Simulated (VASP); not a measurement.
# V (Im-3m) in VASP: a series of runs, part 2 of 2

VASP 6.6.1.

### 4 Single point, r2SCAN (14.34 Å³/atom)

This run uses another cell than the first one, of 14.34 Å³/atom.

Contents of POSCAR:

```
V
1.0
   -1.5305338202      1.5305338202      1.5305338202
    1.5305338202     -1.5305338202      1.5305338202
    1.5305338202      1.5305338202     -1.5305338202
V
1
Direct
    0.0000000000      0.0000000000      0.0000000000
```

Contents of INCAR.step1:

```
PREC = Accurate
ENCUT = 520
ISMEAR = -1
SIGMA = 0.1
LREAL = F
LASPH = T
NELM = 60
NBANDS = 12
GGA = PE
ALGO = Normal
EDIFF = 1E-4
LWAVE = T
LCHARG = F
```

Contents of INCAR.step2:

```
PREC = Accurate
ENCUT = 520
EDIFF = 1E-6
ISMEAR = -1
SIGMA = 0.1
LREAL = F
LASPH = T
NELM = 60
ALGO = Normal
ISIF = 2
LWAVE = F
LCHARG = T
METAGGA = R2SCAN
LMIXTAU = T
LELF = T
LVHAR = T
NBANDS = 12
ISTART = 1
```

Contents of KPOINTS:

```
Automatic mesh
0
Gamma
  24 24 24
```

Potentials or basis: VASP PAW PBE potentials, release 64 (V_sv).

Launch:

```bash
> cat potpaw_PBE.64/V_sv/POTCAR > POTCAR
> cp INCAR.step1 INCAR
> mpirun -np 1 vasp_std > vasp.out
> cp INCAR.step2 INCAR
> mpirun -np 1 vasp_std > vasp.out
```

OUTCAR:

```text
PREC = Accurate
   ENCUT = 520
   EDIFF = 1E-6
   ISMEAR = -1
   LREAL = F
   LASPH = T
   NELM = 60
   ISIF = 2
   METAGGA = R2SCAN
   ISTART = 1

 ion  position               nearest neighbor table
   1  0.000  0.000  0.000-

  LATTYP: Found a body centered cubic cell.
 ALAT       =     3.0610676404

  Lattice vectors:

 A1 = (  -1.5305338202,   1.5305338202,   1.5305338202)
 A2 = (   1.5305338202,  -1.5305338202,   1.5305338202)
 A3 = (   1.5305338202,   1.5305338202,  -1.5305338202)

Analysis of symmetry for initial positions (statically):
=====================================================================
 Subroutine PRICEL returns:
 Original cell was already a primitive cell.

 Routine SETGRP: Setting up the symmetry group for a
 body centered cubic supercell.

 Subroutine GETGRP returns: Found 48 space group operations
 (whereof 48 operations were pure point group operations)
 out of a pool of 48 trial point group operations.

The static configuration has the point symmetry O_h .

Analysis of symmetry for dynamics (positions and initial velocities):
=====================================================================
 Subroutine PRICEL returns:
 Original cell was already a primitive cell.

 Routine SETGRP: Setting up the symmetry group for a
 body centered cubic supercell.

 Subroutine GETGRP returns: Found 48 space group operations
 (whereof 48 operations were pure point group operations)
 out of a pool of 48 trial point group operations.

The dynamic configuration has the point symmetry O_h .

 Subroutine INISYM returns: Found 48 space group operations
 (whereof 48 operations are pure point group operations),
 and found     1 'primitive' translations

----------------------------------------------------------------------------------------

                                     Primitive cell

  volume of cell :      14.3413

  direct lattice vectors                    reciprocal lattice vectors
    -1.530533820  1.530533820  1.530533820     0.000000000  0.326683405  0.326683405
     1.530533820 -1.530533820  1.530533820     0.326683405  0.000000000  0.326683405
     1.530533820  1.530533820 -1.530533820     0.326683405  0.326683405  0.000000000

  length of vectors
     2.650962339  2.650962339  2.650962339     0.462000102  0.462000102  0.462000102

  position of ions in fractional coordinates (direct lattice)
     0.000000000  0.000000000  0.000000000

  ion indices of the primitive-cell ions
   primitive index   ion index
                 1           1

----------------------------------------------------------------------------------------

 KPOINTS: Automatic mesh

Automatic generation of k-mesh.
 Grid dimensions read from file:
 generate k-points for:   24   24   24

 Generating k-lattice:

  Cartesian coordinates                     Fractional coordinates (reciprocal lattice)
     0.000000000  0.013611809  0.013611809     0.041666667  0.000000000  0.000000000
     0.013611809  0.000000000  0.013611809     0.000000000  0.041666667  0.000000000
     0.013611809  0.013611809  0.000000000     0.000000000  0.000000000  0.041666667

  Length of vectors
     0.019250004  0.019250004  0.019250004

  Shift w.r.t. Gamma in fractional coordinates (k-lattice)
     0.000000000  0.000000000  0.000000000

 Subroutine IBZKPT returns following result:
 ===========================================

 Found    413 irreducible k-points:

 Following reciprocal coordinates:
            Coordinates               Weight
  0.000000  0.000000  0.000000      1.000000
  0.041667  0.000000  0.000000     12.000000
  0.083333  0.000000  0.000000     12.000000
  0.125000  0.000000  0.000000     12.000000
  0.166667  0.000000  0.000000     12.000000
  0.208333  0.000000  0.000000     12.000000
[... 16 lines left out ...]
  0.416667  0.041667  0.000000     48.000000
  0.458333  0.041667  0.000000     48.000000
 [... further k-points ...]
   k-points           NKPTS =    413   k-points in BZ     NKDIM =    413   number of bands    NBANDS=     12
   number of dos      NEDOS =    301   number of ions     NIONS =      1
   total plane-waves  NPLWV =   8000
   dimension x,y,z NGX =    20 NGY =   20 NGZ =   20
   dimension x,y,z NGXF=    40 NGYF=   40 NGZF=   40
   ions per type =               1
   NGX,Y,Z   is equivalent  to a cutoff of  12.54, 12.54, 12.54 a.u.
   NGXF,Y,Z  is equivalent  to a cutoff of  25.08, 25.08, 25.08 a.u.
 SYSTEM =  unknown system
   PREC   = accura    normal or accurate (medium, high low for compatibility)
   ISTART =      1    job   : 0-new  1-cont  2-samecut
   ICHARG =      0    charge: 1-file 2-atom 10-const
   ISPIN  =      1    spin polarized calculation?
   LNONCOLLINEAR =      F non collinear calculations
   LSORBIT =      F    spin-orbit coupling
   LASPH  =      T    aspherical Exc in radial PAW
   ENCUT  =  520.0 eV  38.22 Ry    6.18 a.u.   4.93  4.93  4.93*2*pi/ulx,y,z
   NELM   =     60;   NELMIN=  2; NELMDL=  0     # of ELM steps
   EDIFF  = 0.1E-05   stopping-criterion for ELM
   LREAL  =      F    real-space projection
   EDIFFG = 0.1E-04   stopping-criterion for IOM
   NSW    =      0    number of steps for IOM
   IBRION =     -1    ionic relax: 0-MD 1-quasi-New 2-CG
   NFREE  =      0    steps in history (QN), initial steepest desc. (CG)
   ISIF   =      2    stress and relaxation
   ISYM   =      2    0-nonsym 1-usesym 2-fastsym
   POTIM  = 0.5000    time-step for ionic-motion
   TEBEG  =    0.0;   TEEND  =   0.0 temperature during run
   PSTRESS=    0.0 pullay stress
   NELECT =      13.0000    total number of electrons
   NUPDOWN=      -1.0000    fix difference up-down
   EMIN   =  10.00;   EMAX   =-10.00  energy-range for DOS
   EFERMI =   0.00;   METHOD = LEGACY
   ISMEAR =    -1;   SIGMA  =   0.10  broadening in eV -4-tet -1-fermi 0-gaus
   EFERMI_NEDOS =   21; number of points for ismear=-14 and -15
   IALGO  =     38    algorithm
   IMIX   =      4    mixing-type and parameters
     AMIX     =   0.40;   BMIX     =  1.00
     AMIX_MAG =   1.60;   BMIX_MAG =  1.00
  volume/ion in A,a.u.               =      14.34        96.78
  Fermi-wavevector in a.u.,A,eV,Ry     =   1.584381  2.994046 34.154213  2.510264
  Thomas-Fermi vector in A             =   2.684008
   LORBIT       =      0    0 simple, 1 ext, 2 COOP (PROOUT), +10 PAW based schemes
   METAGGA = R2SCAN    functional components
   LHFCALC =     F    Hartree Fock is set to
   AEXX    =    0.0000 exact exchange contribution
   IVDW    =     0    specifies the selected vdW correction
   LEPSILON=     F    determine dielectric tensor
   LRPA    =     F    only Hartree local field effects (RPA)
 non-spin polarized calculation
  energy-cutoff  :      520.00
  volume of cell :       14.34
 maximum number of plane-waves:       402
   NGX =  9   NGY =  9   NGZ =  9

 number of electron      13.0000006 magnetization

 Free energy of the ion-electron system (eV)
  ---------------------------------------------------
  ext. energy  EPLUGINS =         0.00000000
  ---------------------------------------------------
  free energy    TOTEN  =       -14.11552605 eV

  energy without entropy =      -14.05747255  energy(sigma->0) =      -14.08649930

 E-fermi :   8.9151     XC(G=0): -13.6899

 val. band max:        8.9126506330   @ k =  -0.3750   0.5000   0.1667
 cond. band min:       8.9159826604   @ k =  -0.2500   0.2500   0.1250
 fundamental gap:      0.0033320274
 Fermi energy:         8.9151458580

 k-point     1 :       0.0000    0.0000    0.0000
  band No.  band energies     occupation
      1     -57.5059      2.00000
      2     -29.7500      2.00000
      3     -29.7500      2.00000
      4     -29.7500      2.00000
      5       1.9842      2.00000
      6       9.3617      0.02273
      7       9.3618      0.02271
      8       9.3618      0.02271
      9      11.3931      0.00000
     10      11.3932      0.00000
     11      29.6511      0.00000
     12      29.6512      0.00000

 k-point     2 :       0.0417    0.0000    0.0000
  band No.  band energies     occupation
      1     -57.5032      2.00000
      2     -29.7636      2.00000
      3     -29.7542      2.00000
      4     -29.7501      2.00000
      5       2.0540      2.00000
      6       9.3327      0.03027
      7       9.3556      0.02414
      8       9.4093      0.01419
      9      11.3588      0.00000
     10      11.3948      0.00000
     11      29.4946      0.00000
     12      29.6365      0.00000
[... 316 lines left out ...]
 k-point    24 :       0.4583    0.0417    0.0000
  band No.  band energies     occupation
      1     -57.3448      2.00000
      2     -30.5104      2.00000
      3     -29.9931      2.00000
      4     -29.7604      2.00000
      5       5.8144      2.00000
      6       7.8792      1.99994
      7      10.0095      0.00004
      8      11.3380      0.00000
      9      11.7963      0.00000
     10      12.9305      0.00000
     11      18.7840      0.00000
     12      24.8856      0.00000

 [... further k-points ...]
[... 5 lines left out ...]
  --------------------------------------------------------------------------------------
  -------------------------------------------------------------------------------------
  Total       -1.0961140     -1.0961140     -1.0961140      0.0000000      0.0000000      0.0000000
  in kB     -122.4552857   -122.4552857   -122.4552857      0.0000000      0.0000000      0.0000000
  external PRESSURE =    -122.4552857 kB  Pullay stress =       0.0000000 kB

 VOLUME and BASIS-vectors are now :
 -----------------------------------------------------------------------------
  energy-cutoff  :      520.00
  volume of cell :       14.34
      direct lattice vectors                 reciprocal lattice vectors
    -1.530533820  1.530533820  1.530533820     0.000000000  0.326683405  0.326683405
     1.530533820 -1.530533820  1.530533820     0.326683405  0.000000000  0.326683405
     1.530533820  1.530533820 -1.530533820     0.326683405  0.326683405  0.000000000

 POSITION                                       TOTAL-FORCE (eV/Angst)
 -----------------------------------------------------------------------------------
      0.00000      0.00000      0.00000         0.000000     -0.000000     -0.000000
 -----------------------------------------------------------------------------------
    total drift:                                0.000000     -0.000000      0.000000

  FREE ENERGIE OF THE ION-ELECTRON SYSTEM (eV)
  ---------------------------------------------------
  free  energy   TOTEN  =       -14.1155260531 eV

  energy  without entropy=      -14.0574725512  energy(sigma->0) =      -14.08649930
```

OSZICAR.step1:

```text
N       E                     dE             d eps       ncg     rms          rms(c)
DAV:   1     0.909337095743E+02    0.90934E+02   -0.70892E+03  9948   0.117E+03
DAV:   2    -0.919005494653E+01   -0.10012E+03   -0.97260E+02 10052   0.329E+02
DAV:   3    -0.104874122562E+02   -0.12974E+01   -0.12941E+01 11124   0.437E+01
DAV:   4    -0.104942458228E+02   -0.68336E-02   -0.68335E-02 10580   0.338E+00
DAV:   5    -0.104943320212E+02   -0.86198E-04   -0.86198E-04 10940   0.358E-01    0.168E+01
DAV:   6    -0.901876915624E+01    0.14756E+01   -0.36331E+00 10276   0.309E+01    0.131E+00
DAV:   7    -0.900305594363E+01    0.15713E-01   -0.43477E-02 10272   0.293E+00    0.859E-01
DAV:   8    -0.899437249151E+01    0.86835E-02   -0.45419E-03 10956   0.101E+00    0.110E-01
DAV:   9    -0.899440172970E+01   -0.29238E-04   -0.44078E-04 10076   0.318E-01
   1 F= -.89944017E+01 E0= -.89639330E+01  d E =-.609375E-01
```

It took 2.8 min on 1 thread of Intel Xeon 8481C, shared host; peak memory 0.18 GiB.

What came out:

```yaml
Free_energy: -14.1155 eV
Pressure: -12.2 GPa
Band_gap_on_the_k_mesh: zero (an odd number of electrons rules out a gap without spin polarisation)
```

Caveat: the cell stands under tension; the PAW data sets were made with another functional, which shifts forces and pressure a little.

### 5 Single point, r2SCAN (14.87 Å³/atom)

This run uses another cell than the first one, of 14.87 Å³/atom.

Contents of POSCAR:

```
V
1.0
   -1.5492007065      1.5492007065      1.5492007065
    1.5492007065     -1.5492007065      1.5492007065
    1.5492007065      1.5492007065     -1.5492007065
V
1
Direct
    0.0000000000      0.0000000000      0.0000000000
```

Contents of INCAR.step1:

```
SYSTEM = V
PREC = Accurate
ENCUT = 520
ISMEAR = -1
SIGMA = 0.1
LREAL = .FALSE.
LASPH = .TRUE.
NELM = 100
NBANDS = 12
GGA = PE
ALGO = Normal
EDIFF = 1E-4
LWAVE = .TRUE.
LCHARG = .FALSE.
```

Contents of INCAR.step2:

```
SYSTEM = V
PREC = Accurate
ENCUT = 520
EDIFF = 1E-7
ISMEAR = -1
SIGMA = 0.1
LREAL = .FALSE.
LASPH = .TRUE.
NELM = 100
ALGO = Normal
ISIF = 2
LWAVE = .FALSE.
LCHARG = .FALSE.
METAGGA = R2SCAN
LMIXTAU = .TRUE.
NBANDS = 12
ISTART = 1
```

Contents of KPOINTS:

```
Automatic mesh
0
G
  24 24 24
  0 0 0
```

Launch:

```bash
> cat potpaw_PBE.64/V_sv/POTCAR > POTCAR
> cp INCAR.step1 INCAR
> mpirun -np 1 vasp_std > vasp.out
> cp INCAR.step2 INCAR
> mpirun -np 1 vasp_std > vasp.out
```

It took 3.7 min on 1 thread of Intel Xeon 8481C, shared host; peak memory 0.19 GiB.

Results (log left out):

- Free energy: -14.0669 eV
- Pressure: -17.1 GPa
- Band gap on the k mesh: zero (an odd number of electrons rules out a gap without spin polarisation)

Levels at points of the mesh, in eV from the Fermi level:
| k point | band 4 | band 5 | band 6 | band 7 | band 8 | band 9 | band 10 | band 11 |
| --- | --- | --- | --- | --- | --- | --- | --- | --- |
| (0.00, 0.00, 0.00) | -38.77 | -6.84 | 0.43 | 0.43 | 0.43 | 2.38 | 2.38 | 20.45 |
| (0.50, 0.00, 0.00) | -38.77 | -3.02 | -0.99 | 1.17 | 2.33 | 2.69 | 3.74 | 9.38 |
| (0.50, 0.50, 0.50) | -39.24 | -2.67 | -2.67 | 3.40 | 3.40 | 3.40 | 9.70 | 9.70 |

Caveat: the cell stands under tension; the PAW data sets were made with another functional, which shifts forces and pressure a little.

### 6 Summary

```csv
cell,gap on the mesh (eV),pressure (GPa)
"a = 2.584 Å, angles 109.5°, 1 atom",none,0.8
"a = 2.618 Å, angles 109.5°, 1 atom",none,-6.4
"a = 2.651 Å, angles 109.5°, 1 atom",none,-12.2
"a = 2.683 Å, angles 109.5°, 1 atom",none,-17.1
```

Alike in all rows: task single point; level r2SCAN; potentials or basis VASP PAW PBE potentials, release 64 (V_sv); no spin polarisation; k mesh 24 × 24 × 24; cutoff (eV) 520; smearing fermi-dirac 0.1 eV.

Caveats: the PAW data sets were made with another functional, which shifts forces and pressure a little; the cell stands under tension (at least some runs).

Absolute energies hang on the potentials; compare differences alone.
